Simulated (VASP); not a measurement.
# TeW2Se3 (an interface model) in VASP: single point with PBEsol+D4

Aim: the single point of TeW2Se3 (an interface model) with PBEsol+D4.

Program: VASP 6.6.1. These are calculated values, not measurements. Logs are shortened: lines on timing, memory, paths and dates and some standing lists are left out, and cuts for length are marked.

### 1 The cell of the first run

The cell holds layers of an interface, 6 atoms: a = 3.303 Å, b = 3.303 Å, c = 25.040 Å, α = 90.00°, β = 90.00°, γ = 120.00°.

### 2 Single point, PBEsol+D4

INCAR reads:

```
ALGO = Normal
DIPOL = 0.5 0.5 0.498
EDIFF = 1E-6
ENCUT = 400
GGA = PS
GGA_COMPAT = F
IDIPOL = 3
ISIF = 2
ISMEAR = 0
IVDW = 13
LASPH = T
LCHARG = F
LDIPOL = T
LREAL = F
LWAVE = F
NBANDS = 35
NELM = 120
NELMDL = -8
PREC = Accurate
SIGMA = 0.04
```

KPOINTS reads:

```
k-points
0
Gamma
  12 12 1
```

POSCAR reads:

```
TeW2Se3
1.0
    3.3033699307      0.0000000000      0.0000000000
   -1.6516849654      2.8608022781      0.0000000000
    0.0000000000      0.0000000000     25.0400000000
Se W Te
3 2 1
Direct
    0.6666666667      0.3333333333      0.2921362299
    0.6666666667      0.3333333333      0.4245221463
    0.6666666667      0.3333333333      0.5692661373
    0.3333333333      0.6666666667      0.3583385110
    0.3333333333      0.6666666667      0.6349670552
    0.6666666667      0.3333333333      0.7107858946
```

Potentials or basis: VASP PAW PBE potentials, release 64 (Se, W_sv, Te).

Run with:

```bash
> cat potpaw_PBE.64/Se/POTCAR potpaw_PBE.64/W_sv/POTCAR potpaw_PBE.64/Te/POTCAR > POTCAR
> mpirun -np 1 vasp_std > vasp.out
```

OUTCAR:

```text
EDIFF = 1E-6
   ENCUT = 400
   GGA = PS
   ISIF = 2
   ISMEAR = 0
   IVDW = 13
   LASPH = T
   LREAL = F
   NELM = 120
   NELMDL = -8
   PREC = Accurate

 ion  position               nearest neighbor table
   1  0.667  0.333  0.292-   4 2.53   4 2.53   4 2.53
   2  0.667  0.333  0.425-   4 2.53   4 2.53   4 2.53
   3  0.667  0.333  0.569-   5 2.52   5 2.52   5 2.52
   4  0.333  0.667  0.358-   2 2.53   2 2.53   2 2.53   1 2.53   1 2.53   1 2.53
   5  0.333  0.667  0.635-   3 2.52   3 2.52   3 2.52   6 2.69   6 2.69   6 2.69
   6  0.667  0.333  0.711-   5 2.69   5 2.69   5 2.69

  LATTYP: Found a hexagonal cell.
 ALAT       =     3.3033699307
 C/A-ratio  =     7.5801380182

  Lattice vectors:

 A1 = (   3.3033699307,   0.0000000000,   0.0000000000)
 A2 = (  -1.6516849654,   2.8608022781,   0.0000000000)
 A3 = (   0.0000000000,   0.0000000000,  25.0400000000)

Analysis of symmetry for initial positions (statically):
=====================================================================
 Subroutine PRICEL returns:
 Original cell was already a primitive cell.

 Routine SETGRP: Setting up the symmetry group for a
 hexagonal supercell.

 Subroutine GETGRP returns: Found  6 space group operations
 (whereof  6 operations were pure point group operations)
 out of a pool of 24 trial point group operations.

The static configuration has the point symmetry C_3v.

Analysis of symmetry for dynamics (positions and initial velocities):
=====================================================================
 Subroutine PRICEL returns:
 Original cell was already a primitive cell.

 Routine SETGRP: Setting up the symmetry group for a
 hexagonal supercell.

 Subroutine GETGRP returns: Found  6 space group operations
 (whereof  6 operations were pure point group operations)
 out of a pool of 24 trial point group operations.

The dynamic configuration has the point symmetry C_3v.

 Subroutine INISYM returns: Found  6 space group operations
 (whereof  6 operations are pure point group operations),
 and found     1 'primitive' translations

----------------------------------------------------------------------------------------

                                     Primitive cell

  volume of cell :     236.6352

  direct lattice vectors                    reciprocal lattice vectors
     3.303369931  0.000000000  0.000000000     0.302721167  0.174776147  0.000000000
    -1.651684965  2.860802278  0.000000000     0.000000000  0.349552294  0.000000000
     0.000000000  0.000000000 25.040000000     0.000000000  0.000000000  0.039936102

  length of vectors
     3.303369931  3.303369931 25.040000000     0.349552294  0.349552294  0.039936102

  position of ions in fractional coordinates (direct lattice)
     0.666666667  0.333333333  0.292136230
     0.666666667  0.333333333  0.424522146
     0.666666667  0.333333333  0.569266137
     0.333333333  0.666666667  0.358338511
     0.333333333  0.666666667  0.634967055
     0.666666667  0.333333333  0.710785895

  ion indices of the primitive-cell ions
   primitive index   ion index
                 1           1
                 2           2
                 3           3
                 4           4
                 5           5
                 6           6

----------------------------------------------------------------------------------------

 KPOINTS: k-points

Automatic generation of k-mesh.
 Grid dimensions read from file:
 generate k-points for:   12   12    1

 Generating k-lattice:

  Cartesian coordinates                     Fractional coordinates (reciprocal lattice)
     0.025226764  0.014564679  0.000000000     0.083333333 -0.000000000  0.000000000
     0.000000000  0.029129358  0.000000000     0.000000000  0.083333333  0.000000000
     0.000000000  0.000000000  0.039936102     0.000000000  0.000000000  1.000000000

  Length of vectors
     0.029129358  0.029129358  0.039936102

  Shift w.r.t. Gamma in fractional coordinates (k-lattice)
     0.000000000  0.000000000  0.000000000

 Subroutine IBZKPT returns following result:
 ===========================================

 Found     19 irreducible k-points:

 Following reciprocal coordinates:
            Coordinates               Weight
  0.000000  0.000000  0.000000      1.000000
  0.083333 -0.000000  0.000000      6.000000
  0.166667 -0.000000  0.000000      6.000000
  0.250000 -0.000000  0.000000      6.000000
  0.333333 -0.000000  0.000000      6.000000
  0.416667  0.000000  0.000000      6.000000
[... 11 lines left out ...]
  0.333333  0.250000  0.000000     12.000000
  0.333333  0.333333  0.000000      2.000000
   k-points           NKPTS =     19   k-points in BZ     NKDIM =     19   number of bands    NBANDS=     35
   number of dos      NEDOS =    301   number of ions     NIONS =      6
   total plane-waves  NPLWV =  96768
   dimension x,y,z NGX =    24 NGY =   24 NGZ =  168
   dimension x,y,z NGXF=    48 NGYF=   48 NGZF=  336
   ions per type =               3   2   1
   NGX,Y,Z   is equivalent  to a cutoff of  12.08, 12.08, 11.15 a.u.
   NGXF,Y,Z  is equivalent  to a cutoff of  24.16, 24.16, 22.31 a.u.
 SYSTEM =  unknown system
   PREC   = accura    normal or accurate (medium, high low for compatibility)
   ISTART =      0    job   : 0-new  1-cont  2-samecut
   ICHARG =      2    charge: 1-file 2-atom 10-const
   ISPIN  =      1    spin polarized calculation?
   LNONCOLLINEAR =      F non collinear calculations
   LSORBIT =      F    spin-orbit coupling
   LASPH  =      T    aspherical Exc in radial PAW
   ENCUT  =  400.0 eV  29.40 Ry    5.42 a.u.   5.39  5.39 40.83*2*pi/ulx,y,z
   NELM   =    120;   NELMIN=  2; NELMDL= -8     # of ELM steps
   EDIFF  = 0.1E-05   stopping-criterion for ELM
   LREAL  =      F    real-space projection
   EDIFFG = 0.1E-04   stopping-criterion for IOM
   NSW    =      0    number of steps for IOM
   IBRION =     -1    ionic relax: 0-MD 1-quasi-New 2-CG
   NFREE  =      0    steps in history (QN), initial steepest desc. (CG)
   ISIF   =      2    stress and relaxation
   ISYM   =      2    0-nonsym 1-usesym 2-fastsym
   POTIM  = 0.5000    time-step for ionic-motion
   TEBEG  =    0.0;   TEEND  =   0.0 temperature during run
   PSTRESS=    0.0 pullay stress
   NELECT =      52.0000    total number of electrons
   NUPDOWN=      -1.0000    fix difference up-down
   EMIN   =  10.00;   EMAX   =-10.00  energy-range for DOS
   EFERMI =   0.00;   METHOD = LEGACY
   ISMEAR =     0;   SIGMA  =   0.04  broadening in eV -4-tet -1-fermi 0-gaus
   EFERMI_NEDOS =   21; number of points for ismear=-14 and -15
   IALGO  =     38    algorithm
   IMIX   =      4    mixing-type and parameters
     AMIX     =   0.40;   BMIX     =  1.00
     AMIX_MAG =   1.60;   BMIX_MAG =  1.00
  volume/ion in A,a.u.               =      39.44       266.15
  Fermi-wavevector in a.u.,A,eV,Ry     =   0.987907  1.866874 13.278751  0.975961
  Thomas-Fermi vector in A             =   2.119395
   LORBIT       =      0    0 simple, 1 ext, 2 COOP (PROOUT), +10 PAW based schemes
   GGA     = PS    functional components
   LHFCALC =     F    Hartree Fock is set to
   AEXX    =    0.0000 exact exchange contribution
   IVDW    =    13    specifies the selected vdW correction
   LEPSILON=     F    determine dielectric tensor
   LRPA    =     F    only Hartree local field effects (RPA)
 non-spin polarized calculation
 Gauss-broadening in eV      SIGMA  =   0.04
  energy-cutoff  :      400.00
  volume of cell :      236.64
 maximum number of plane-waves:      4353
 NGX is ok and might be reduce to    24
   NGX = 11   NGY = 11   NGZ = 81

 dipolmoment           0.000000      0.000000      0.000005 electrons x Angstroem

 number of electron      51.9999994 magnetization

 dipolmoment           0.000000      0.000000     -0.035178 electrons x Angstroem

 Free energy of the ion-electron system (eV)
  ---------------------------------------------------
  ext. energy  EPLUGINS =         0.00000000
  ---------------------------------------------------
  free energy    TOTEN  =       -45.21225016 eV

  energy without entropy =      -45.21225016  energy(sigma->0) =      -45.21225016

 E-fermi :   1.6562     XC(G=0):  -6.2701

 val. band max:        1.2727248710   @ k =   0.0000   0.0000   0.0000
 cond. band min:       2.5661166146   @ k =   0.1667   0.1667   0.0000
 fundamental gap:      1.2933917436
 Fermi energy:         1.6561708166

 k-point     1 :       0.0000    0.0000    0.0000
  band No.  band energies     occupation
      1     -72.7167      2.00000
      2     -72.5405      2.00000
      3     -36.9607      2.00000
      4     -36.8557      2.00000
      5     -36.8423      2.00000
      6     -36.8423      2.00000
[... 27 lines left out ...]
     34       5.3661      0.00000
     35       5.3661      0.00000

 k-point     2 :       0.0833   -0.0000    0.0000
  band No.  band energies     occupation
      1     -72.7160      2.00000
      2     -72.5399      2.00000
      3     -36.9577      2.00000
      4     -36.8576      2.00000
      5     -36.8527      2.00000
      6     -36.8459      2.00000
[... 27 lines left out ...]
     34       5.2523      0.00000
     35       5.3691      0.00000

 k-point     3 :       0.1667   -0.0000    0.0000
  band No.  band energies     occupation
      1     -72.7142      2.00000
      2     -72.5381      2.00000
      3     -36.9497      2.00000
      4     -36.8994      2.00000
      5     -36.8557      2.00000
      6     -36.8447      2.00000
[... 27 lines left out ...]
     34       5.2647      0.00000
     35       5.7341      0.00000

 k-point     4 :       0.2500   -0.0000    0.0000
  band No.  band energies     occupation
      1     -72.7118      2.00000
      2     -72.5356      2.00000
      3     -36.9559      2.00000
      4     -36.9387      2.00000
      5     -36.8690      2.00000
      6     -36.8337      2.00000
[... 27 lines left out ...]
     34       5.4660      0.00000
     35       6.2734      0.00000

 k-point     5 :       0.3333   -0.0000    0.0000
  band No.  band energies     occupation
      1     -72.7093      2.00000
      2     -72.5332      2.00000
      3     -37.0118      2.00000
      4     -36.9276      2.00000
      5     -36.8823      2.00000
      6     -36.8273      2.00000
[... 448 lines left out ...]
 k-point    17 :       0.2500    0.2500    0.0000
  band No.  band energies     occupation
      1     -72.7069      2.00000
      2     -72.5307      2.00000
      3     -37.0258      2.00000
      4     -36.9379      2.00000
      5     -36.9166      2.00000
      6     -36.8406      2.00000
[... 27 lines left out ...]
     34       5.9897      0.00000
     35       6.6862      0.00000

 k-point    18 :       0.3333    0.2500    0.0000
  band No.  band energies     occupation
      1     -72.7060      2.00000
      2     -72.5298      2.00000
      3     -37.0287      2.00000
      4     -36.9604      2.00000
      5     -36.9125      2.00000
      6     -36.8433      2.00000
[... 27 lines left out ...]
     34       5.9700      0.00000
     35       6.3630      0.00000

 k-point    19 :       0.3333    0.3333    0.0000
  band No.  band energies     occupation
      1     -72.7056      2.00000
      2     -72.5295      2.00000
      3     -37.0116      2.00000
      4     -36.9869      2.00000
      5     -36.9111      2.00000
      6     -36.8254      2.00000
[... 27 lines left out ...]
     34       6.1819      0.00000
     35       6.5586      0.00000

------------------------ aborting loop because EDIFF is reached ----------------------------------------

 vacuum level on the upper side and lower side of the slab       (xc-potential included)        -0.405         0.197

  DFT-D4 for vdW energy calculation

  Edisp (eV):   -1.44563

  FORCE on cell =-STRESS in cart. coord.  units (eV):
  Direction    XX          YY          ZZ          XY          YZ          ZX
  --------------------------------------------------------------------------------------
  -------------------------------------------------------------------------------------
  Total       0.09691     0.09691     0.30994    -0.00000     0.00000     0.00000
  in kB       0.65615     0.65615     2.09848    -0.00000     0.00000     0.00000
  external pressure =        1.14 kB  Pullay stress =        0.00 kB

 VOLUME and BASIS-vectors are now :
 -----------------------------------------------------------------------------
  energy-cutoff  :      400.00
  volume of cell :      236.64
      direct lattice vectors                 reciprocal lattice vectors
     3.303369931  0.000000000  0.000000000     0.302721167  0.174776147  0.000000000
    -1.651684965  2.860802278  0.000000000     0.000000000  0.349552294  0.000000000
     0.000000000  0.000000000 25.040000000     0.000000000  0.000000000  0.039936102

 POSITION                                       TOTAL-FORCE (eV/Angst)
 -----------------------------------------------------------------------------------
      1.65168      0.95360      7.31509         0.000000     -0.000000     -0.059252
      1.65168      0.95360     10.63003        -0.000000     -0.000000      0.056270
      1.65168      0.95360     14.25442        -0.000000     -0.000000     -0.054117
     -0.00000      1.90720      8.97280         0.000000      0.000000     -0.001464
     -0.00000      1.90720     15.89958        -0.000000     -0.000000      0.017465
      1.65168      0.95360     17.79808        -0.000000     -0.000000      0.041098
 -----------------------------------------------------------------------------------
    total drift:                                0.000000     -0.000001      0.000992

  FREE ENERGIE OF THE ION-ELECTRON SYSTEM (eV)
  ---------------------------------------------------
  free  energy   TOTEN  =       -46.6578851110 eV

  energy  without entropy=      -46.6578851110  energy(sigma->0) =      -46.65788511

 vacuum level on the upper side and lower side of the slab         5.758         6.374
```

It took 3.5 min on 1 thread of Intel Xeon 8481C, shared host; peak memory 0.36 GiB.

Results:

| Property | Result |
| --- | --- |
| Free energy | -46.6579 eV |
| Largest force | 0.059 eV/Å |
| Band gap on the k mesh | 1.29 eV (least direct gap 1.55 eV) |
| Dispersion energy per atom | -0.241 eV |

Forces on the atoms (eV/Å):
```
Se   0.000  0.000 -0.059
Se   0.000  0.000  0.056
Se   0.000  0.000 -0.054
W    0.000  0.000 -0.001
W    0.000  0.000  0.017
Te   0.000  0.000  0.041
```

Levels at points of the mesh, in eV from the valence-band top:
| k point | band 24 | band 25 | band 26 | band 27 | band 28 | band 29 |
| --- | --- | --- | --- | --- | --- | --- |
| (0.00, 0.00, 0.00) | -0.68 | -0.68 | 0.00 | 2.95 | 2.95 | 3.10 |
| (0.50, 0.00, 0.00) | -0.97 | -0.88 | -0.34 | 2.23 | 2.38 | 2.48 |

Caveat: the PAW data sets were made with another functional, which shifts forces and pressure a little; spin-orbit coupling is left out, which moves the levels of the heavy elements.
